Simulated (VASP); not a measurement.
# ZrBrF2 (Cmmm) in VASP: single point with PBE

Aim: the single point of ZrBrF2 with PBE.

Program: VASP 6.6.1. These are calculated values, not measurements. Logs are shortened: lines on timing, memory, paths and dates and some standing lists are left out, and cuts for length are marked.

## 1. The cell of the first run

The structure is orthorhombic, space group Cmmm (No. 65). The conventional cell has a = 5.350 Å, b = 11.277 Å, c = 3.603 Å, α = 90.00°, β = 90.00°, γ = 90.00°. Zr (site symmetry mmm) has 2 F at 1.92 Å and 2 Br at 2.68 Å within 2.7 Å. Within 3.8 Å of Br (site symmetry mmm) lie 2 Zr at 2.68 Å and 6 F at 3.30 to 3.71 Å and 2 Br at 3.60 Å. F (site symmetry m2m) has 1 Zr at 1.92 Å within 2.6 Å.

The cell was generated, and may not be a known phase.

## 2. Single point, PBE

INCAR

```
ALGO = Normal
EDIFF = 1E-6
ENCUT = 520
GGA = PE
ISIF = 2
ISMEAR = 0
LASPH = True
LCHARG = False
LREAL = False
LWAVE = False
NBANDS = 24
NELM = 100
PREC = Accurate
SIGMA = 0.1
```

KPOINTS

```
k-points
0
Gamma
  10 10 14
```

POSCAR

```
ZrBrF2
1.0
    2.6752304750     -5.6384464874      0.0000000000
    2.6752304750      5.6384464874      0.0000000000
    0.0000000000      0.0000000000      3.6033168810
Zr Br F
1 1 2
Direct
    0.0000000000      0.0000000000      0.0000000000
    0.5000000000      0.5000000000      0.0000000000
    0.8293764743      0.1706235257      0.0000000000
    0.1706235257      0.8293764743      0.0000000000
```

Potentials or basis: VASP PAW PBE potentials, release 64 (Zr_sv, Br, F).

Launch:

```
$ cat potpaw_PBE.64/Zr_sv/POTCAR potpaw_PBE.64/Br/POTCAR potpaw_PBE.64/F/POTCAR > POTCAR
$ mpirun -np 1 vasp_std > vasp.out
```

OUTCAR:

```text
EDIFF = 1E-6
   ENCUT = 520
   GGA = PE
   ISIF = 2
   ISMEAR = 0
   LASPH = True
   LREAL = False
   NELM = 100
   PREC = Accurate

 ion  position               nearest neighbor table
   1  0.000  0.000  0.000-   3 1.92   4 1.92   2 2.68   2 2.68
   2  0.500  0.500  0.000-   1 2.68   1 2.68
   3  0.829  0.171  0.000-   1 1.92
   4  0.171  0.829  0.000-   1 1.92

  LATTYP: Found a base centered orthorhombic cell.
 ALAT       =     5.3504609500
 B/A-ratio  =     2.1076488699
 C/A-ratio  =     0.6734591495

  Lattice vectors:

 A1 = (   2.6752304750,  -5.6384464874,   0.0000000000)
 A2 = (   2.6752304750,   5.6384464874,   0.0000000000)
 A3 = (   0.0000000000,   0.0000000000,   3.6033168810)

Analysis of symmetry for initial positions (statically):
=====================================================================
 Subroutine PRICEL returns:
 Original cell was already a primitive cell.

 Routine SETGRP: Setting up the symmetry group for a
 base centered orthorhombic supercell.

 Subroutine GETGRP returns: Found  8 space group operations
 (whereof  8 operations were pure point group operations)
 out of a pool of  8 trial point group operations.

The static configuration has the point symmetry D_2h.

Analysis of symmetry for dynamics (positions and initial velocities):
=====================================================================
 Subroutine PRICEL returns:
 Original cell was already a primitive cell.

 Routine SETGRP: Setting up the symmetry group for a
 base centered orthorhombic supercell.

 Subroutine GETGRP returns: Found  8 space group operations
 (whereof  8 operations were pure point group operations)
 out of a pool of  8 trial point group operations.

The dynamic configuration has the point symmetry D_2h.

 Subroutine INISYM returns: Found  8 space group operations
 (whereof  8 operations are pure point group operations),
 and found     1 'primitive' translations

----------------------------------------------------------------------------------------

                                     Primitive cell

  volume of cell :     108.7059

  direct lattice vectors                    reciprocal lattice vectors
[... 87 lines left out ...]
   LSORBIT =      F    spin-orbit coupling
   LASPH  =      T    aspherical Exc in radial PAW
   ENCUT  =  520.0 eV  38.22 Ry    6.18 a.u.  11.60 11.60  6.70*2*pi/ulx,y,z
   NELM   =    100;   NELMIN=  2; NELMDL= -5     # of ELM steps
   EDIFF  = 0.1E-05   stopping-criterion for ELM
   LREAL  =      F    real-space projection
   EDIFFG = 0.1E-04   stopping-criterion for IOM
   NSW    =      0    number of steps for IOM
   IBRION =     -1    ionic relax: 0-MD 1-quasi-New 2-CG
   NFREE  =      0    steps in history (QN), initial steepest desc. (CG)
   ISIF   =      2    stress and relaxation
   ISYM   =      2    0-nonsym 1-usesym 2-fastsym
   POTIM  = 0.5000    time-step for ionic-motion
   TEBEG  =    0.0;   TEEND  =   0.0 temperature during run
   PSTRESS=    0.0 pullay stress
   NELECT =      33.0000    total number of electrons
   NUPDOWN=      -1.0000    fix difference up-down
   EMIN   =  10.00;   EMAX   =-10.00  energy-range for DOS
   EFERMI =   0.00;   METHOD = LEGACY
   ISMEAR =     0;   SIGMA  =   0.10  broadening in eV -4-tet -1-fermi 0-gaus
   EFERMI_NEDOS =   21; number of points for ismear=-14 and -15
   IALGO  =     38    algorithm
   IMIX   =      4    mixing-type and parameters
     AMIX     =   0.40;   BMIX     =  1.00
     AMIX_MAG =   1.60;   BMIX_MAG =  1.00
  volume/ion in A,a.u.               =      27.18       183.40
  Fermi-wavevector in a.u.,A,eV,Ry     =   1.100259  2.079189 16.470816  1.210571
  Thomas-Fermi vector in A             =   2.236668
   LORBIT       =      0    0 simple, 1 ext, 2 COOP (PROOUT), +10 PAW based schemes
   GGA     = PE    functional components
   LHFCALC =     F    Hartree Fock is set to
   AEXX    =    0.0000 exact exchange contribution
   IVDW    =     0    specifies the selected vdW correction
   LEPSILON=     F    determine dielectric tensor
   LRPA    =     F    only Hartree local field effects (RPA)
 non-spin polarized calculation
 Gauss-broadening in eV      SIGMA  =   0.10
  energy-cutoff  :      520.00
  volume of cell :      108.71
 maximum number of plane-waves:      2946
 NGX is ok and might be reduce to    48

 number of electron      33.0000004 magnetization

 Free energy of the ion-electron system (eV)
  ---------------------------------------------------
  ext. energy  EPLUGINS =         0.00000000
  ---------------------------------------------------
  free energy    TOTEN  =       -22.89557222 eV

  energy without entropy =      -22.88829418  energy(sigma->0) =      -22.89193320

 E-fermi :   0.5214     XC(G=0):  -7.4883

 val. band max:        0.4948925815   @ k =   0.1000   0.0000   0.5000
 cond. band min:       0.5343476877   @ k =   0.1000   0.0000   0.2143
 fundamental gap:      0.0394551062
 Fermi energy:         0.5214171419

 k-point     1 :       0.0000    0.0000    0.0000
  band No.  band energies     occupation
      1     -49.4144      2.00000
      2     -28.2266      2.00000
      3     -27.5507      2.00000
      4     -27.2657      2.00000
      5     -22.6295      2.00000
      6     -21.2263      2.00000
[... 637 lines left out ...]
     23       6.7770      0.00000
     24       8.2903      0.00000

 [... further k-points ...]

------------------------ aborting loop because EDIFF is reached ----------------------------------------

  FORCE on cell =-STRESS in cart. coord.  units (eV):
  Direction    XX          YY          ZZ          XY          YZ          ZX
  --------------------------------------------------------------------------------------
  -------------------------------------------------------------------------------------
  Total       -0.0925161      0.5021600     -0.0786665      0.0000000      0.0000000      0.0000000
  in kB       -1.3635617      7.4011562     -1.1594369      0.0000000      0.0000000      0.0000000
  external PRESSURE =       1.6260525 kB  Pullay stress =       0.0000000 kB

 VOLUME and BASIS-vectors are now :
 -----------------------------------------------------------------------------
  energy-cutoff  :      520.00
  volume of cell :      108.71
      direct lattice vectors                 reciprocal lattice vectors
     2.675230475 -5.638446487  0.000000000     0.186899785 -0.088676908  0.000000000
     2.675230475  5.638446487  0.000000000     0.186899785  0.088676908  0.000000000
     0.000000000  0.000000000  3.603316881     0.000000000  0.000000000  0.277522081

 POSITION                                       TOTAL-FORCE (eV/Angst)
 -----------------------------------------------------------------------------------
      0.00000      0.00000      0.00000         0.000000      0.000000      0.000000
      2.67523      0.00000      0.00000        -0.000000      0.000000      0.000000
      2.67523     -3.71434      0.00000        -0.000000      0.146109      0.000000
      2.67523      3.71434      0.00000        -0.000000     -0.146109     -0.000000
 -----------------------------------------------------------------------------------
    total drift:                                0.000000     -0.000000      0.000000

  FREE ENERGIE OF THE ION-ELECTRON SYSTEM (eV)
  ---------------------------------------------------
  free  energy   TOTEN  =       -22.8955722187 eV

  energy  without entropy=      -22.8882941811  energy(sigma->0) =      -22.89193320
```

stdout:

```text
POSCAR found type information on POSCAR ZrBrF
 POSCAR found :  3 types and       4 ions
 scaLAPACK will be used
 LDA part: xc-table for (Slater+PW92), standard interpolation
 POSCAR, INCAR and KPOINTS ok, starting setup
 FFT: planning ... GRIDC
 FFT: planning ... GRID_SOFT
 FFT: planning ... GRID
 WAVECAR not read
 entering main loop
```

Run time: 17 min. Hardware: 1 thread of Intel Xeon (Emerald Rapids), shared host; peak memory 0.72 GiB.

What came out:

```
Free energy            : -22.8956 eV
Pressure               : 0.2 GPa
Largest force          : 0.146 eV/Å
Band gap on the k mesh : zero (an odd number of electrons rules out a gap without spin polarisation)
```

Forces in eV/Å, atoms in the order of the input:
```
Zr   0.000  0.000  0.000
Br   0.000  0.000  0.000
F    0.000  0.146  0.000
F    0.000 -0.146  0.000
```

Stress tensor (GPa, compression positive):
```
-0.14  0.00  0.00
 0.00  0.74  0.00
 0.00  0.00 -0.12
```

Levels at points of the mesh, in eV from the Fermi level:
```tsv
k point	band 14	band 15	band 16	band 17	band 18	band 19	band 20	band 21
(0.00, 0.00, 0.00)	-3.42	-2.70	-1.79	-1.19	1.50	1.95	2.35	3.32
(0.50, 0.00, 0.00)	-3.68	-2.49	-2.16	-1.09	2.50	3.16	3.33	5.16
(0.50, 0.50, 0.00)	-3.55	-2.86	-1.80	-1.18	1.50	1.96	2.37	3.32
(0.00, 0.00, 0.50)	-3.72	-3.24	-2.36	-0.14	1.90	2.29	2.53	4.26
(0.50, 0.00, 0.50)	-4.12	-3.66	-2.21	1.43	2.36	2.90	3.27	3.74
(0.50, 0.50, 0.50)	-3.81	-3.31	-2.46	-0.15	1.90	2.33	2.56	4.28
```

Caveat: an odd number of electrons without spin polarisation forces a metal; a magnetic or distorted state may lie lower.

The gap in the log of VASP goes by the Fermi energy; the results here count the filled bands.